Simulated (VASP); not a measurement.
Input of a VASP 6.6.1 run:

File INCAR:

```
SYSTEM = Rb32Cl33
PREC = Accurate
ENCUT = 450
EDIFF = 1E-7
ISMEAR = -1
SIGMA = 0.05
LREAL = Auto
LASPH = .TRUE.
NELM = 120
ALGO = Normal
ISIF = 2
LWAVE = .FALSE.
LCHARG = .FALSE.
GGA = PS
IBRION = 2
NSW = 100
EDIFFG = -0.03
NELECT = 518.0
ISYM = -1
GGA_COMPAT = .FALSE.
NELMIN = 4
KPAR = 1
```

File KPOINTS:

```
explicit points
1
Reciprocal
  0.25000000   0.25000000   0.25000000 1
```

The input POSCAR:

```
Rb32Cl33
1.0
   13.0932160000      0.0000000000      0.0000000000
    0.0000000000     13.0932160000      0.0000000000
    0.0000000000      0.0000000000     13.0932160000
Cl Rb
33 32
Direct
    0.2496230000      0.9995120000      0.0000190000
    0.2505310000      0.9993890000      0.4991750000
    0.2476390000      0.4994290000      0.0015510000
    0.1902170000      0.4418420000      0.4990760000
    0.7484520000      0.9992140000      0.9998460000
    0.7496250000      0.0025850000      0.5006370000
    0.7465300000      0.4989090000      0.9989240000
    0.7491790000      0.4983830000      0.4966660000
    0.9983860000      0.2480450000      0.0012090000
    0.9992410000      0.2496930000      0.4984920000
    0.0010080000      0.7506060000      0.0011210000
    0.9990910000      0.7472780000      0.4989580000
    0.4963760000      0.2499860000      0.9989500000
    0.5016100000      0.2506980000      0.5010900000
    0.4981070000      0.7518310000      0.9999220000
    0.5015480000      0.7488090000      0.4991730000
    0.0000550000      0.0014660000      0.2510370000
    0.9996730000      0.0009360000      0.7513450000
    0.0003670000      0.5003470000      0.2487680000
    0.9980210000      0.5019790000      0.7495720000
    0.4996270000      0.9996140000      0.2494240000
    0.5040150000      0.0000280000      0.7490440000
    0.5007350000      0.5019640000      0.2498720000
    0.5013340000      0.4970130000      0.7487250000
    0.2517100000      0.2500280000      0.2489670000
    0.2481410000      0.2488770000      0.7514470000
    0.2497980000      0.7478790000      0.2502950000
    0.2494700000      0.7530270000      0.7531190000
    0.7517850000      0.2506450000      0.2471290000
    0.7499140000      0.2519940000      0.7511060000
    0.7495690000      0.7504030000      0.2511770000
    0.7504440000      0.7484320000      0.7494180000
    0.3099290000      0.5602100000      0.5001910000
    0.0015990000      0.0008310000      0.9975910000
    0.9990670000      0.9999620000      0.4999930000
    0.9963320000      0.4991980000      0.9985020000
    0.9986890000      0.5008940000      0.5015390000
    0.4998730000      0.0005020000      0.0003890000
    0.4992200000      0.0006940000      0.4997630000
    0.5025950000      0.4993220000      0.0026080000
    0.5000380000      0.5024030000      0.4994700000
    0.2521380000      0.2511050000      0.9999600000
    0.2481970000      0.2481000000      0.4978740000
    0.2524400000      0.7520390000      0.0013390000
    0.2506090000      0.7499070000      0.4992590000
    0.7506500000      0.2496320000      0.9996780000
    0.7540760000      0.2518180000      0.5012690000
    0.7501990000      0.7470400000      0.9989340000
    0.7507040000      0.7533220000      0.5029470000
    0.2487000000      0.9986420000      0.2507230000
    0.2507510000      0.9981660000      0.7496890000
    0.2498390000      0.5006870000      0.2512080000
    0.2503630000      0.5013070000      0.7500720000
    0.7499860000      0.9994050000      0.2515340000
    0.7485990000      0.9988040000      0.7505580000
    0.7485280000      0.5002800000      0.2493120000
    0.7479950000      0.5004610000      0.7528710000
    0.0029010000      0.2481040000      0.2519410000
    0.9998970000      0.2487740000      0.7480720000
    0.0017360000      0.7502450000      0.2506410000
    0.0002630000      0.7518640000      0.7505470000
    0.4988390000      0.2497460000      0.2499940000
    0.5008680000      0.2506400000      0.7522530000
    0.4998130000      0.7499770000      0.2495080000
    0.5000100000      0.7491670000      0.7475750000
```

Potentials or basis: VASP PAW PBE potentials, release 64 (Cl, Rb_sv).

The run is started by

```bash
$ cat potpaw_PBE.64/Cl/POTCAR potpaw_PBE.64/Rb_sv/POTCAR > POTCAR
$ mpirun -np 8 vasp_std > vasp.out
```

Question: Predict the energy gained by relaxing.

Answer: 43.2 meV/atom.

Forces on the atoms (eV/Å):
```
Cl   0.009  0.003 -0.001
Cl  -0.005  0.014  0.000
Cl   0.004  0.002  0.001
Cl  -0.006  0.018  0.001
Cl   0.011  0.010  0.000
Cl  -0.002  0.000  0.001
Cl   0.003  0.007  0.000
Cl  -0.002 -0.007  0.004
Cl   0.003  0.002  0.001
Cl  -0.007 -0.011 -0.001
Cl  -0.002  0.000  0.000
Cl   0.004 -0.012  0.000
Cl   0.004 -0.002  0.001
Cl  -0.011  0.005 -0.001
Cl  -0.003 -0.006  0.000
Cl   0.001  0.003  0.000
Cl   0.003 -0.005 -0.002
Cl   0.004 -0.004  0.000
Cl  -0.004 -0.002  0.002
Cl  -0.004 -0.003 -0.001
Cl   0.003  0.001  0.000
Cl   0.002  0.001  0.001
Cl  -0.002 -0.005  0.000
Cl  -0.001 -0.001  0.002
Cl  -0.003 -0.003  0.001
Cl   0.000 -0.002 -0.001
Cl  -0.004 -0.001 -0.002
Cl  -0.003 -0.003  0.001
Cl  -0.003  0.003  0.003
Cl  -0.002  0.002 -0.001
Cl   0.003  0.003 -0.001
Cl   0.001  0.003  0.002
Cl   0.020  0.016 -0.001
Rb   0.006 -0.002  0.002
Rb   0.002 -0.002  0.001
Rb  -0.001  0.001  0.000
Rb  -0.004 -0.007  0.000
Rb   0.006  0.000  0.000
Rb  -0.001  0.003  0.000
Rb   0.002 -0.004 -0.001
Rb  -0.003 -0.002 -0.001
Rb  -0.002 -0.002 -0.001
Rb  -0.001 -0.024  0.001
Rb  -0.006  0.004  0.000
Rb  -0.001 -0.008  0.001
Rb  -0.004  0.008 -0.002
Rb  -0.001 -0.001 -0.001
Rb  -0.001  0.006 -0.001
Rb   0.004  0.001 -0.001
Rb   0.004 -0.003  0.002
Rb   0.003 -0.002 -0.002
Rb   0.002  0.001 -0.004
Rb   0.001  0.002  0.004
Rb   0.002  0.002 -0.003
Rb   0.004  0.003  0.001
Rb  -0.002  0.004 -0.001
Rb  -0.003  0.004 -0.002
Rb   0.000  0.000 -0.001
Rb  -0.002  0.000  0.000
Rb   0.000 -0.003  0.001
Rb   0.000 -0.002 -0.002
Rb  -0.002  0.001  0.000
Rb  -0.005 -0.001 -0.001
Rb  -0.003 -0.001  0.002
Rb  -0.001 -0.003 -0.002
```

Caveat: the cell carries a net charge on a neutralising background, which shifts energy and pressure; the PAW data sets were made with another functional, which shifts forces and pressure a little.

Time and hardware: the PBEsol relaxation behind this (65 atoms in its input) took 3 h of wall time on 8 MPI ranks of Intel Xeon Platinum 8259CL (Skylake/Cascade Lake). The host was shared with other jobs.
